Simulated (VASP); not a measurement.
# Al12HO in VASP: further runs

Runs on Al12HO. Level: PBE. Tasks: single point.

All numbers are computed with VASP 6.6.1; they aren't measurements. Logs are shortened: lines on timing, memory, paths and dates and some standing lists are left out, and cuts for length are marked.

### Step 1. The cell of the first run

The cell holds a slab with vacuum, 14 atoms: a = 5.714 Å, b = 5.714 Å, c = 22.175 Å, α = 90.00°, β = 90.00°, γ = 90.00°.

### Step 2. Single point, PBE, collinear spin, ferromagnetic start

Input file INCAR:

```
SYSTEM = Al12HO
ALGO = Normal ; DIPOL = 0.5 0.5 0.287
EDIFF = 1E-7 ; ENCUT = 520
GGA = PE ; IDIPOL = 3
ISIF = 2 ; ISMEAR = 0
ISPIN = 2 ; LASPH = .True.
LCHARG = .True. ; LDIPOL = .True.
LELF = .True. ; LORBIT = 11
LREAL = .False. ; LVACPOTAV = .True.
LVHAR = .True. ; LWAVE = .False.
MAGMOM = 0 0 0 0 0 0 0 0 0 0 0 0 1 0 ; NBANDS = 38
NELM = 150 ; PREC = Accurate
SIGMA = 0.1
```

Input file KPOINTS:

```
k-points
0
Gamma
  5 5 1
  0 0 0
```

Input file POSCAR:

```
Al12HO
1.0
    5.7143028096      0.0000000000      0.0000000000
    0.0000000000      5.7143028096      0.0000000000
    0.0000000000      0.0000000000     22.1750227687
Al O H
12 1 1
Direct
    0.2500000000      0.2500000000      0.1803831293
    0.2500000000      0.7500000000      0.1803831293
    0.7500000000      0.2500000000      0.1803831293
    0.7500000000      0.7500000000      0.1803831293
    0.0000000000      0.0000000000      0.2744094920
    0.0000000000      0.5000000000      0.2744094920
    0.5000000000      0.0000000000      0.2744094920
    0.5000000000      0.5000000000      0.2744094920
    0.2500000000      0.2500000000      0.3686590473
    0.2500000000      0.7500000000      0.3686590473
    0.7500000000      0.2500000000      0.3686590473
    0.7500000000      0.7500000000      0.3686590473
    0.5000000000      0.5000000000      0.3461111562
    0.5874997382      0.5874997382      0.3779986897
```

Potentials or basis: VASP PAW PBE potentials, release 64 (Al, O, H).

Started as:

```console
cat potpaw_PBE.64/Al/POTCAR potpaw_PBE.64/O/POTCAR potpaw_PBE.64/H/POTCAR > POTCAR
mpirun -np 1 vasp_std > vasp.out
```

OUTCAR:

```text
SYSTEM = Al12HO
   EDIFF = 1E-7
   ENCUT = 520
   GGA = PE
   ISIF = 2
   ISMEAR = 0
   ISPIN = 2
   LASPH = .True.
   LORBIT = 11
   LREAL = .False.
   NELM = 150
   PREC = Accurate

 ion  position               nearest neighbor table
   1  0.250  0.250  0.180-   2 2.86   3 2.86   2 2.86   3 2.86   7 2.90   8 2.90   5 2.90   6 2.90

   2  0.250  0.750  0.180-   1 2.86   4 2.86   1 2.86   4 2.86   7 2.90   8 2.90   5 2.90   6 2.90

   3  0.750  0.250  0.180-   1 2.86   4 2.86   4 2.86   1 2.86   7 2.90   8 2.90   5 2.90   6 2.90

   4  0.750  0.750  0.180-   2 2.86   3 2.86   3 2.86   2 2.86   7 2.90   8 2.90   5 2.90   6 2.90

   5  0.000  0.000  0.274-   6 2.86   7 2.86   6 2.86   7 2.86   1 2.90   2 2.90   3 2.90   4 2.90
                            11 2.91  12 2.91   9 2.91  10 2.91
   6  0.000  0.500  0.274-   5 2.86   8 2.86   5 2.86   8 2.86   1 2.90   2 2.90   3 2.90   4 2.90
                            11 2.91  12 2.91   9 2.91  10 2.91
   7  0.500  0.000  0.274-   5 2.86   8 2.86   8 2.86   5 2.86   1 2.90   2 2.90   3 2.90   4 2.90
                            11 2.91  12 2.91   9 2.91  10 2.91
   8  0.500  0.500  0.274-  13 1.59   7 2.86   6 2.86   7 2.86   6 2.86   2 2.90   3 2.90   4 2.90
                             1 2.90  12 2.91   9 2.91  10 2.91  11 2.91
   9  0.250  0.250  0.369-  13 2.08  11 2.86  10 2.86  10 2.86  11 2.86   6 2.91   7 2.91   8 2.91
                             5 2.91
  10  0.250  0.750  0.369-  13 2.08  12 2.86   9 2.86   9 2.86  12 2.86   6 2.91   7 2.91   8 2.91
                             5 2.91
  11  0.750  0.250  0.369-  13 2.08  12 2.86   9 2.86  12 2.86   9 2.86   6 2.91   7 2.91   8 2.91
                             5 2.91
  12  0.750  0.750  0.369-  14 1.33  13 2.08  10 2.86  11 2.86  11 2.86  10 2.86   7 2.91   8 2.91
                             5 2.91   6 2.91
  13  0.500  0.500  0.346-  14 1.00   8 1.59  10 2.08  11 2.08  12 2.08   9 2.08
  14  0.587  0.587  0.378-  13 1.00  12 1.33

  LATTYP: Found a simple tetragonal cell.
 ALAT       =     5.7143028096
 C/A-ratio  =     3.8806173750

  Lattice vectors:

 A1 = (   5.7143028096,   0.0000000000,   0.0000000000)
 A2 = (   0.0000000000,   5.7143028096,   0.0000000000)
 A3 = (   0.0000000000,   0.0000000000,  22.1750227687)

Analysis of symmetry for initial positions (statically):
=====================================================================
 Subroutine PRICEL returns:
 Original cell was already a primitive cell.

 Routine SETGRP: Setting up the symmetry group for a
 simple tetragonal supercell.

[... 530 lines left out ...]
 k-point     1 :       0.0000    0.0000    0.0000
  band No.  band energies     occupation
      1     -25.6313      1.00000
      2     -14.0755      1.00000
      3     -10.8675      1.00000
      4     -10.7456      1.00000
      5     -10.3349      1.00000
      6      -8.5322      1.00000
[... 313 lines left out ...]
     32       2.3467      0.00000
     33       2.6947      0.00000
 [bands above 33 left out]

------------------------ aborting loop because EDIFF is reached ----------------------------------------

  FORCE on cell =-STRESS in cart. coord.  units (eV):
  Direction    XX          YY          ZZ          XY          YZ          ZX
  --------------------------------------------------------------------------------------
  -------------------------------------------------------------------------------------
  Total        9.4107539      9.4107539     14.4211852      6.4007769      1.0593839      1.0593837
  in kB       20.8230539     20.8230539     31.9095707     14.1629165      2.3440851      2.3440846
  external PRESSURE =      24.5185595 kB  Pullay stress =       0.0000000 kB

 VOLUME and BASIS-vectors are now :
 -----------------------------------------------------------------------------
  energy-cutoff  :      520.00
  volume of cell :      724.09
      direct lattice vectors                 reciprocal lattice vectors
     5.714302810  0.000000000  0.000000000     0.174999476  0.000000000  0.000000000
     0.000000000  5.714302810  0.000000000     0.000000000  0.174999476  0.000000000
     0.000000000  0.000000000 22.175022769     0.000000000  0.000000000  0.045095782

 POSITION                                       TOTAL-FORCE (eV/Angst)
 -----------------------------------------------------------------------------------
      1.42858      1.42858      4.00000        -0.007464     -0.007464      0.082922
      1.42858      4.28573      4.00000         0.013451     -0.003025      0.191313
      4.28573      1.42858      4.00000        -0.003025      0.013451      0.191313
      4.28573      4.28573      4.00000        -0.005454     -0.005454      0.156679
      0.00000      0.00000      6.08504        -0.038318     -0.038318     -0.170698
      0.00000      2.85715      6.08504         0.010121     -0.029261     -0.030770
      2.85715      0.00000      6.08504        -0.029261      0.010121     -0.030770
      2.85715      2.85715      6.08504         0.010947      0.010947     -8.032423
      1.42858      1.42858      8.17502        -0.992993     -0.992993      0.349157
      1.42858      4.28573      8.17502        -1.381052      1.316565      0.370801
      4.28573      1.42858      8.17502         1.316565     -1.381052      0.370801
      4.28573      4.28573      8.17502         7.272509      7.272509     -0.846611
      2.85715      2.85715      7.67502        -3.156905     -3.156905      2.438260
      3.35715      3.35715      8.38213        -3.009122     -3.009122      4.960025
 -----------------------------------------------------------------------------------
    total drift:                                0.000134      0.000134     -0.000045

  FREE ENERGIE OF THE ION-ELECTRON SYSTEM (eV)
  ---------------------------------------------------
  free  energy   TOTEN  =       -46.0118986070 eV

  energy  without entropy=      -45.9830664198  energy(sigma->0) =      -45.99748251

 vacuum level on the upper side and lower side of the slab         3.721         3.492

 total charge

# of ion       s       p       d       tot
------------------------------------------
    1        0.473   0.286   0.000   0.759
    2        0.474   0.283   0.000   0.757
    3        0.474   0.283   0.000   0.757
    4        0.474   0.285   0.000   0.759
    5        0.436   0.326   0.000   0.762
    6        0.422   0.353   0.000   0.775
    7        0.422   0.353   0.000   0.775
    8        0.408   0.434   0.000   0.843
    9        0.493   0.269   0.000   0.762
   10        0.496   0.271   0.000   0.767
   11        0.496   0.271   0.000   0.767
   12        0.531   0.350   0.000   0.881
   13        1.629   3.713   0.000   5.342
   14        0.669   0.167   0.000   0.836
--------------------------------------------------
tot          7.897   7.644   0.000  15.541

 magnetization (x)

# of ion       s       p       d       tot
------------------------------------------
    1        0.000   0.000   0.000   0.000
    2       -0.000   0.000   0.000  -0.000
    3       -0.000   0.000   0.000  -0.000
    4       -0.000   0.000   0.000   0.000
    5       -0.000  -0.000   0.000  -0.000
    6       -0.000   0.000   0.000   0.000
    7       -0.000   0.000   0.000   0.000
    8       -0.000  -0.000   0.000  -0.000
    9        0.000   0.000   0.000   0.000
   10        0.000   0.000   0.000   0.000
   11        0.000   0.000   0.000   0.000
   12        0.000   0.000   0.000   0.000
   13        0.000  -0.000   0.000  -0.000
   14        0.000   0.000   0.000   0.000
--------------------------------------------------
tot         -0.000   0.000   0.000   0.000
```

OSZICAR:

```text
N       E                     dE             d eps       ncg     rms          rms(c)
DAV:   1     0.216371277721E+03    0.21637E+03   -0.12864E+04  1368   0.789E+02
DAV:   2    -0.124661231541E+02   -0.22884E+03   -0.21680E+03  1922   0.159E+02
DAV:   3    -0.482232736405E+02   -0.35757E+02   -0.34610E+02  2052   0.570E+01
DAV:   4    -0.493343335697E+02   -0.11111E+01   -0.11061E+01  1744   0.119E+01
[... 23 lines left out ...]
DAV:  28    -0.460118902620E+02   -0.88613E-05   -0.21320E-07  1366   0.878E-04    0.308E-04
DAV:  29    -0.460118964076E+02   -0.61456E-05   -0.21871E-07  1406   0.895E-04    0.195E-04
DAV:  30    -0.460118980327E+02   -0.16251E-05   -0.73205E-08  1362   0.560E-04    0.144E-04
DAV:  31    -0.460118985446E+02   -0.51191E-06   -0.22397E-08  1246   0.489E-04    0.480E-05
DAV:  32    -0.460118986070E+02   -0.62412E-07   -0.88448E-09  1184   0.327E-04
   1 F= -.46011899E+02 E0= -.45997483E+02  d E =-.288322E-01  mag=    -0.0000
```

stdout:

```text
POSCAR found type information on POSCAR AlO H
 POSCAR found :  3 types and      14 ions
 scaLAPACK will be used
 LDA part: xc-table for (Slater+PW92), standard interpolation
 POSCAR, INCAR and KPOINTS ok, starting setup
 FFT: planning ... GRIDC
 FFT: planning ... GRID_SOFT
 FFT: planning ... GRID
 WAVECAR not read
 entering main loop
 -----------------------------------------------------------------------------
|                                                                             |
|           W    W    AA    RRRRR   N    N  II  N    N   GGGG   !!!           |
|           W    W   A  A   R    R  NN   N  II  NN   N  G    G  !!!           |
|           W    W  A    A  R    R  N N  N  II  N N  N  G       !!!           |
|           W WW W  AAAAAA  RRRRR   N  N N  II  N  N N  G  GGG   !            |
|           WW  WW  A    A  R   R   N   NN  II  N   NN  G    G                |
|           W    W  A    A  R    R  N    N  II  N    N   GGGG   !!!           |
|                                                                             |
|     Did not find any points to average over, which means that no vacuum     |
|     field-free region was found. Please increase the size of  your cell     |
|     in the dimension of the dipole correction to obtain accurate            |
|     workfunction values.                                                    |
|                                                                             |
 -----------------------------------------------------------------------------
```

It took 28 min on 1 thread of Intel Xeon 6975P-C (Granite Rapids), shared host; peak memory 1.1 GiB.

What came out:

- Free energy: -46.0119 eV
- Largest force: 10.320 eV/Å
- Net moment: 0.00 μB per cell
- Valence electrons inside the program's atomic spheres: Al 0.76, 0.78, 0.84, 0.77, 0.88 (each value once); O 5.34; H 0.84

Forces on the atoms (eV/Å):
```
Al  -0.007 -0.007  0.083
Al   0.013 -0.003  0.191
Al  -0.003  0.013  0.191
Al  -0.005 -0.005  0.157
Al  -0.038 -0.038 -0.171
Al   0.010 -0.029 -0.031
Al  -0.029  0.010 -0.031
Al   0.011  0.011 -8.032
Al  -0.993 -0.993  0.349
Al  -1.381  1.317  0.371
Al   1.317 -1.381  0.371
Al   7.273  7.273 -0.847
O   -3.157 -3.157  2.438
H   -3.009 -3.009  4.960
```

(Part 1 of 2 ends here.)
